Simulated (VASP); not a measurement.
A run of VASP 6.6.1:

Contents of INCAR:

```
SYSTEM = CdHgS2
  PREC = Accurate
  ENCUT = 500
  EDIFF = 1E-6
  ISMEAR = 0
  SIGMA = 0.01
  LREAL = .FALSE.
  LASPH = .TRUE.
  NELM = 120
  ALGO = Normal
  ISIF = 2
  LWAVE = .FALSE.
  LCHARG = .TRUE.
  GGA = PE
  LELF = .TRUE.
  LVHAR = .TRUE.
  NBANDS = 26
  GGA_COMPAT = .FALSE.
```

Contents of KPOINTS:

```
regular mesh
0
G
  4 4 4
  0 0 0
```

File POSCAR:

```
CdHgS2
1.0
    2.0893007421      1.2062583459      6.8025831709
   -2.0893007421      1.2062583459      6.8025831709
    0.0000000000     -2.4125166917      6.8025831709
Cd Hg S
1 1 2
Direct
    1.0006510930      0.0006510930      0.0006510930
    0.4996895807      0.4996895807      0.4996895807
    0.3739237543      0.3739237543      0.3739237543
    0.8757355719      0.8757355719      0.8757355719
```

Potentials or basis: VASP PAW PBE potentials, release 64 (Cd, Hg, S).

Command:

```console
$ cat potpaw_PBE.64/Cd/POTCAR potpaw_PBE.64/Hg/POTCAR potpaw_PBE.64/S/POTCAR > POTCAR
$ mpirun -np 1 vasp_std > vasp.out
```

Hardware: 1 thread of Intel Xeon 8259CL, with other jobs on the host.

Task: Estimate the wall time of this run.

Result: Run time: 2.9 min on 1 thread of Intel Xeon 8259CL (shared host), peak memory 0.39 GiB. Counts: scf iterations 14, k points 13.
